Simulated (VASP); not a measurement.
# AlRu (P4/mmm) in VASP: notebook

Runs on AlRu. Level: PBEsol. Tasks: single point.

Everything below comes from runs of VASP 6.6.1. Logs are shortened: lines on timing, memory, paths and dates and some standing lists are left out, and cuts for length are marked.

### Step 1. The cell of the first run

Symmetry: P4/mmm, No. 123, tetragonal system. The conventional cell has a = 2.992 Å, b = 2.992 Å, c = 3.066 Å, α = 90.00°, β = 90.00°, γ = 90.00°. Within 3.4 Å of Al (site symmetry 4/mmm) lie 8 Ru at 2.61 Å and 6 Al at 2.99 to 3.07 Å. Within 3.4 Å of Ru (site symmetry 4/mmm) lie 8 Al at 2.61 Å and 6 Ru at 2.99 to 3.07 Å.

### Step 2. Single point, PBEsol (strain +0.000 along x and y, +0.025 along z)

INCAR

```
ALGO = Fast
EDIFF = 1E-6
ENCUT = 520
GGA = PS
ISIF = 2
ISMEAR = 0
LASPH = True
LCHARG = True
LELF = True
LREAL = False
LVHAR = True
LWAVE = False
NBANDS = 16
NELM = 80
PREC = Accurate
SIGMA = 0.15
```

KPOINTS

```
k-points
0
Gamma
  16 16 16
```

POSCAR

```
AlRu
1.0
    2.9916000000      0.0000000000      0.0000000000
    0.0000000000      2.9916000000      0.0000000000
    0.0000000000      0.0000000000      3.0663900000
Al Ru
1 1
Direct
    0.0000000000      0.0000000000      0.0000000000
    0.5000000000      0.5000000000      0.5000000000
```

Potentials or basis: VASP PAW PBE potentials, release 64 (Al, Ru_pv).

Started as:

```console
> cat potpaw_PBE.64/Al/POTCAR potpaw_PBE.64/Ru_pv/POTCAR > POTCAR
> mpirun -np 1 vasp_std > vasp.out
```

OUTCAR:

```text
EDIFF = 1E-6
   ENCUT = 520
   GGA = PS
   ISIF = 2
   ISMEAR = 0
   LASPH = True
   LREAL = False
   NELM = 80
   PREC = Accurate

 ion  position               nearest neighbor table
   1  0.000  0.000  0.000-   2 2.61   2 2.61   2 2.61   2 2.61   2 2.61   2 2.61   2 2.61   2 2.61

   2  0.500  0.500  0.500-   1 2.61   1 2.61   1 2.61   1 2.61   1 2.61   1 2.61   1 2.61   1 2.61

  LATTYP: Found a simple tetragonal cell.
 ALAT       =     2.9916000000
 C/A-ratio  =     1.0250000000

  Lattice vectors:

 A1 = (   2.9916000000,   0.0000000000,   0.0000000000)
 A2 = (   0.0000000000,   2.9916000000,   0.0000000000)
 A3 = (   0.0000000000,   0.0000000000,   3.0663900000)

Analysis of symmetry for initial positions (statically):
=====================================================================
 Subroutine PRICEL returns:
 Original cell was already a primitive cell.

 Routine SETGRP: Setting up the symmetry group for a
 simple tetragonal supercell.

 Subroutine GETGRP returns: Found 16 space group operations
 (whereof 16 operations were pure point group operations)
 out of a pool of 16 trial point group operations.

The static configuration has the point symmetry D_4h.

Analysis of symmetry for dynamics (positions and initial velocities):
=====================================================================
 Subroutine PRICEL returns:
 Original cell was already a primitive cell.

 Routine SETGRP: Setting up the symmetry group for a
 simple tetragonal supercell.

 Subroutine GETGRP returns: Found 16 space group operations
 (whereof 16 operations were pure point group operations)
 out of a pool of 16 trial point group operations.

The dynamic configuration has the point symmetry D_4h.

 Subroutine INISYM returns: Found 16 space group operations
 (whereof 16 operations are pure point group operations),
 and found     1 'primitive' translations

----------------------------------------------------------------------------------------

                                     Primitive cell

  volume of cell :      27.4432

  direct lattice vectors                    reciprocal lattice vectors
     2.991600000  0.000000000  0.000000000     0.334269287  0.000000000  0.000000000
     0.000000000  2.991600000  0.000000000     0.000000000  0.334269287  0.000000000
     0.000000000  0.000000000  3.066390000     0.000000000  0.000000000  0.326116378

  length of vectors
     2.991600000  2.991600000  3.066390000     0.334269287  0.334269287  0.326116378

  position of ions in fractional coordinates (direct lattice)
     0.000000000  0.000000000  0.000000000
     0.500000000  0.500000000  0.500000000

  ion indices of the primitive-cell ions
   primitive index   ion index
                 1           1
                 2           2

----------------------------------------------------------------------------------------

 KPOINTS: k-points

Automatic generation of k-mesh.
 Grid dimensions read from file:
 generate k-points for:   16   16   16

 Generating k-lattice:

  Cartesian coordinates                     Fractional coordinates (reciprocal lattice)
     0.020891830  0.000000000  0.000000000     0.062500000  0.000000000  0.000000000
     0.000000000  0.020891830  0.000000000     0.000000000  0.062500000  0.000000000
     0.000000000  0.000000000  0.020382274     0.000000000  0.000000000  0.062500000

  Length of vectors
     0.020891830  0.020891830  0.020382274

  Shift w.r.t. Gamma in fractional coordinates (k-lattice)
     0.000000000  0.000000000  0.000000000

 Subroutine IBZKPT returns following result:
 ===========================================

 Found    405 irreducible k-points:

 Following reciprocal coordinates:
            Coordinates               Weight
  0.000000  0.000000  0.000000      1.000000
  0.062500  0.000000  0.000000      4.000000
  0.125000  0.000000  0.000000      4.000000
  0.187500  0.000000  0.000000      4.000000
  0.250000  0.000000  0.000000      4.000000
  0.312500  0.000000  0.000000      4.000000
[... 16 lines left out ...]
  0.437500  0.125000  0.000000      8.000000
  0.500000  0.125000  0.000000      4.000000
 [... further k-points ...]
   k-points           NKPTS =    405   k-points in BZ     NKDIM =    405   number of bands    NBANDS=     16
   number of dos      NEDOS =    301   number of ions     NIONS =      2
   total plane-waves  NPLWV =  13824
   dimension x,y,z NGX =    24 NGY =   24 NGZ =   24
   dimension x,y,z NGXF=    48 NGYF=   48 NGZF=   48
   ions per type =               1   1
   NGX,Y,Z   is equivalent  to a cutoff of  13.34, 13.34, 13.01 a.u.
   NGXF,Y,Z  is equivalent  to a cutoff of  26.67, 26.67, 26.02 a.u.
 SYSTEM =  unknown system
   PREC   = accura    normal or accurate (medium, high low for compatibility)
   ISTART =      0    job   : 0-new  1-cont  2-samecut
   ICHARG =      2    charge: 1-file 2-atom 10-const
   ISPIN  =      1    spin polarized calculation?
   LNONCOLLINEAR =      F non collinear calculations
   LSORBIT =      F    spin-orbit coupling
   LASPH  =      T    aspherical Exc in radial PAW
   ENCUT  =  520.0 eV  38.22 Ry    6.18 a.u.   5.56  5.56  5.70*2*pi/ulx,y,z
   NELM   =     80;   NELMIN=  2; NELMDL= -5     # of ELM steps
   EDIFF  = 0.1E-05   stopping-criterion for ELM
   LREAL  =      F    real-space projection
[... 7 lines left out ...]
   TEBEG  =    0.0;   TEEND  =   0.0 temperature during run
   PSTRESS=    0.0 pullay stress
   NELECT =      17.0000    total number of electrons
   NUPDOWN=      -1.0000    fix difference up-down
   EMIN   =  10.00;   EMAX   =-10.00  energy-range for DOS
   EFERMI =   0.00;   METHOD = LEGACY
   ISMEAR =     0;   SIGMA  =   0.15  broadening in eV -4-tet -1-fermi 0-gaus
   EFERMI_NEDOS =   21; number of points for ismear=-14 and -15
   IALGO  =     68    algorithm
   IMIX   =      4    mixing-type and parameters
     AMIX     =   0.40;   BMIX     =  1.00
     AMIX_MAG =   1.60;   BMIX_MAG =  1.00
  volume/ion in A,a.u.               =      13.72        92.60
  Fermi-wavevector in a.u.,A,eV,Ry     =   1.395553  2.637213 26.498273  1.947568
  Thomas-Fermi vector in A             =   2.518994
   LORBIT       =      0    0 simple, 1 ext, 2 COOP (PROOUT), +10 PAW based schemes
   GGA     = PS    functional components
   LHFCALC =     F    Hartree Fock is set to
   AEXX    =    0.0000 exact exchange contribution
   IVDW    =     0    specifies the selected vdW correction
   LEPSILON=     F    determine dielectric tensor
   LRPA    =     F    only Hartree local field effects (RPA)
 non-spin polarized calculation
 RMM-DIIS sequential band-by-band and
 Gauss-broadening in eV      SIGMA  =   0.15
  energy-cutoff  :      520.00
  volume of cell :       27.44
 maximum number of plane-waves:       755
 NGX is ok and might be reduce to    24

 number of electron      16.9999998 magnetization

 Free energy of the ion-electron system (eV)
  ---------------------------------------------------
  ext. energy  EPLUGINS =         0.00000000
  ---------------------------------------------------
  free energy    TOTEN  =       -15.49459592 eV

  energy without entropy =      -15.47495226  energy(sigma->0) =      -15.48477409

 E-fermi :  10.2734     XC(G=0): -12.5602

 val. band max:       10.2692023817   @ k =   0.5000   0.2500   0.3750
 cond. band min:      10.2757098905   @ k =   0.5000   0.1250   0.0625
 fundamental gap:      0.0065075088
 Fermi energy:        10.2733919535

 k-point     1 :       0.0000    0.0000    0.0000
  band No.  band energies     occupation
      1     -31.4668      2.00000
      2     -31.4401      2.00000
      3     -31.4401      2.00000
      4       0.7132      2.00000
      5       6.7864      2.00000
      6       6.7985      2.00000
[... 8 lines left out ...]
     15      22.2607      0.00000
     16      24.8908      0.00000

 k-point     2 :       0.0625    0.0000    0.0000
  band No.  band energies     occupation
      1     -31.4662      2.00000
      2     -31.4481      2.00000
      3     -31.4394      2.00000
      4       0.7879      2.00000
      5       6.8144      2.00000
      6       6.8260      2.00000
[... 8 lines left out ...]
     15      22.2614      0.00000
     16      25.1497      0.00000

 k-point     3 :       0.1250    0.0000    0.0000
  band No.  band energies     occupation
      1     -31.4709      2.00000
      2     -31.4642      2.00000
      3     -31.4375      2.00000
      4       1.0096      2.00000
      5       6.8930      2.00000
      6       6.8949      2.00000
[... 8 lines left out ...]
     15      22.2656      0.00000
     16      25.9593      0.00000

 k-point     4 :       0.1875    0.0000    0.0000
  band No.  band energies     occupation
      1     -31.5048      2.00000
      2     -31.4612      2.00000
      3     -31.4346      2.00000
      4       1.3707      2.00000
      5       6.9539      2.00000
      6       7.0133      2.00000
[... 8 lines left out ...]
     15      22.4315      0.00000
     16      27.2961      0.00000

 k-point     5 :       0.2500    0.0000    0.0000
  band No.  band energies     occupation
      1     -31.5446      2.00000
      2     -31.4577      2.00000
      3     -31.4312      2.00000
      4       1.8593      2.00000
      5       6.9133      2.00000
      6       7.1616      2.00000
[... 8 lines left out ...]
     15      22.7709      0.00000
     16      26.2159      0.00000

 k-point     6 :       0.3125    0.0000    0.0000
  band No.  band energies     occupation
      1     -31.5843      2.00000
      2     -31.4542      2.00000
      3     -31.4278      2.00000
      4       2.4595      2.00000
      5       6.6722      2.00000
      6       7.3185      2.00000
[... 8 lines left out ...]
     15      23.0281      0.00000
     16      25.0593      0.00000

 k-point     7 :       0.3750    0.0000    0.0000
  band No.  band energies     occupation
      1     -31.6177      2.00000
      2     -31.4513      2.00000
      3     -31.4250      2.00000
      4       3.1510      2.00000
      5       6.1891      2.00000
      6       7.4594      2.00000
[... 8 lines left out ...]
     15      23.9570      0.00000
     16      24.4287      0.00000

 k-point     8 :       0.4375    0.0000    0.0000
  band No.  band energies     occupation
      1     -31.6399      2.00000
      2     -31.4493      2.00000
      3     -31.4231      2.00000
      4       3.9032      2.00000
      5       5.5218      2.00000
      6       7.5580      2.00000
[... 8 lines left out ...]
     15      23.3348      0.00000
     16      23.4409      0.00000

 k-point     9 :       0.5000    0.0000    0.0000
  band No.  band energies     occupation
      1     -31.6477      2.00000
      2     -31.4486      2.00000
      3     -31.4224      2.00000
      4       4.5310      2.00000
      5       4.9137      2.00000
      6       7.5937      2.00000
[... 8 lines left out ...]
     15      22.8989      0.00000
     16      23.3785      0.00000
[... 172 lines left out ...]
 k-point    19 :       0.1875    0.1250    0.0000
  band No.  band energies     occupation
      1     -31.5019      2.00000
      2     -31.4650      2.00000
      3     -31.4585      2.00000
      4       1.6510      2.00000
      5       7.0526      2.00000
      6       7.1425      2.00000
[... 8 lines left out ...]
     15      23.3403      0.00000
     16      26.6251      0.00000

 k-point    20 :       0.2500    0.1250    0.0000
  band No.  band energies     occupation
      1     -31.5415      2.00000
      2     -31.4614      2.00000
      3     -31.4551      2.00000
      4       2.1255      2.00000
      5       7.0151      2.00000
      6       7.2857      2.00000
[... 8 lines left out ...]
     15      23.9347      0.00000
     16      25.4832      0.00000

 k-point    21 :       0.3125    0.1250    0.0000
  band No.  band energies     occupation
      1     -31.5809      2.00000
      2     -31.4578      2.00000
      3     -31.4516      2.00000
      4       2.7064      2.00000
      5       6.7511      2.00000
      6       7.4465      2.00000
[... 8 lines left out ...]
     15      24.5394      0.00000
     16      24.9106      0.00000

 k-point    22 :       0.3750    0.1250    0.0000
  band No.  band energies     occupation
      1     -31.6141      2.00000
      2     -31.4547      2.00000
      3     -31.4486      2.00000
      4       3.3732      2.00000
      5       6.2522      2.00000
      6       7.6018      2.00000
[... 8 lines left out ...]
     15      23.8371      0.00000
     16      24.8496      0.00000

 k-point    23 :       0.4375    0.1250    0.0000
  band No.  band energies     occupation
      1     -31.6362      2.00000
      2     -31.4526      2.00000
      3     -31.4466      2.00000
      4       4.1007      2.00000
      5       5.5938      2.00000
      6       7.7209      2.00000
[... 8 lines left out ...]
     15      22.2989      0.00000
     16      22.8328      0.00000

 k-point    24 :       0.5000    0.1250    0.0000
  band No.  band energies     occupation
      1     -31.6439      2.00000
      2     -31.4519      2.00000
      3     -31.4459      2.00000
      4       4.8503      2.00000
      5       4.8616      2.00000
      6       7.7673      2.00000
[... 8 lines left out ...]
     15      22.1324      0.00000
     16      22.2666      0.00000

 [... further k-points ...]
[... 5 lines left out ...]
  --------------------------------------------------------------------------------------
  -------------------------------------------------------------------------------------
  Total       -1.1511504     -1.1511504     -1.8054276      0.0000000      0.0000000     -0.0000000
  in kB      -67.2060240    -67.2060240   -105.4037909      0.0000000      0.0000000     -0.0000000
  external PRESSURE =     -79.9386130 kB  Pullay stress =       0.0000000 kB

 VOLUME and BASIS-vectors are now :
 -----------------------------------------------------------------------------
  energy-cutoff  :      520.00
  volume of cell :       27.44
      direct lattice vectors                 reciprocal lattice vectors
     2.991600000  0.000000000  0.000000000     0.334269287  0.000000000  0.000000000
     0.000000000  2.991600000  0.000000000     0.000000000  0.334269287  0.000000000
     0.000000000  0.000000000  3.066390000     0.000000000  0.000000000  0.326116378

 POSITION                                       TOTAL-FORCE (eV/Angst)
 -----------------------------------------------------------------------------------
      0.00000      0.00000      0.00000         0.000000      0.000000      0.000000
      1.49580      1.49580      1.53320         0.000000      0.000000      0.000000
 -----------------------------------------------------------------------------------
    total drift:                                0.000000     -0.000000     -0.000000

  FREE ENERGIE OF THE ION-ELECTRON SYSTEM (eV)
  ---------------------------------------------------
  free  energy   TOTEN  =       -15.4945959194 eV

  energy  without entropy=      -15.4749522603  energy(sigma->0) =      -15.48477409
```

Wall time 92 s (1 thread of Intel Xeon 6975P-C (Granite Rapids), shared host); peak memory 0.27 GiB.

What came out:

* Free energy: -15.4946 eV
* Pressure: -8.0 GPa
* Band gap on the k mesh: zero (an odd number of electrons rules out a gap without spin polarisation)

Stress tensor (GPa, compression positive):
```
 -6.72   0.00   0.00
  0.00  -6.72   0.00
  0.00   0.00 -10.54
```

Caveat: the cell differs from its parent crystal (strain +0.000 along x and y, +0.025 along z); the cell stands under tension; the PAW data sets were made with another functional, which shifts forces and pressure a little.

### Step 3. Single point, PBEsol (strain +0.025 along x and y, -0.025 along z)

INCAR

```
PREC     = Accurate       # precision mode
ENCUT    = 520            # plane-wave cutoff, eV
EDIFF    = 1E-6           # SCF threshold, eV
ISMEAR   = 0              # smearing method
SIGMA    = 0.15           # smearing width, eV
LREAL    = F              # projectors in reciprocal space
LASPH    = T              # aspherical terms in the spheres
NELM     = 100            # most SCF steps
ALGO     = Fast           # electronic algorithm
ISIF     = 2              # what is computed and relaxed
LWAVE    = F              # write WAVECAR
LCHARG   = F              # write CHGCAR
GGA      = PS             # functional
NBANDS   = 16             # bands
```

KPOINTS

```
Automatic mesh
0
Gamma
  16 16 16
```

POSCAR

```
AlRu
1.0
    3.0663900000      0.0000000000      0.0000000000
    0.0000000000      3.0663900000      0.0000000000
    0.0000000000      0.0000000000      2.9168100000
Al Ru
1 1
Direct
    0.0000000000      0.0000000000      0.0000000000
    0.5000000000      0.5000000000      0.5000000000
```

Potentials or basis: VASP PAW PBE potentials, release 64 (Al, Ru_pv).

Started as:

```console
> cat potpaw_PBE.64/Al/POTCAR potpaw_PBE.64/Ru_pv/POTCAR > POTCAR
> mpirun -np 1 vasp_std > vasp.out
```

It took 88 s on 1 thread of Intel Xeon 6975P-C (Granite Rapids), shared host; peak memory 0.27 GiB.

It converged, with:

- Free energy: -15.4776 eV
- Pressure: -7.7 GPa
- Band gap on the k mesh: zero (an odd number of electrons rules out a gap without spin polarisation)

Stress tensor (GPa, compression positive):
```
-10.45   0.00   0.00
  0.00 -10.45   0.00
  0.00   0.00  -2.10
```

Levels at points of the mesh, in eV from the Fermi level:
| k point | band 5 | band 6 | band 7 | band 8 | band 9 | band 10 | band 11 | band 12 | band 13 | band 14 |
| --- | --- | --- | --- | --- | --- | --- | --- | --- | --- | --- |
| (0.00, 0.00, 0.00) | -3.51 | -3.50 | -0.05 | 0.27 | 0.27 | 5.42 | 5.42 | 6.97 | 10.61 | 10.90 |
| (0.50, 0.00, 0.00) | -5.64 | -2.80 | -1.76 | -1.18 | 0.48 | 1.89 | 7.41 | 10.40 | 11.73 | 12.03 |
| (0.50, 0.50, 0.00) | -3.17 | -1.57 | -1.57 | -0.84 | -0.84 | 1.23 | 4.63 | 5.78 | 11.18 | 14.77 |
| (0.00, 0.00, 0.50) | -5.09 | -2.59 | -1.79 | -1.79 | 0.27 | 2.72 | 7.41 | 10.43 | 10.43 | 12.33 |
| (0.50, 0.00, 0.50) | -2.95 | -1.46 | -1.38 | -1.21 | -1.11 | 1.51 | 5.37 | 6.08 | 10.02 | 13.93 |
| (0.50, 0.50, 0.50) | -4.55 | -4.47 | 1.36 | 1.70 | 2.44 | 3.92 | 3.92 | 4.22 | 7.86 | 8.53 |

Caveat: the cell differs from its parent crystal (strain +0.025 along x and y, -0.025 along z); the stress differs along the axes, from -10 to -2 GPa; the PAW data sets were made with another functional, which shifts forces and pressure a little.

[end of part 1 of 2]
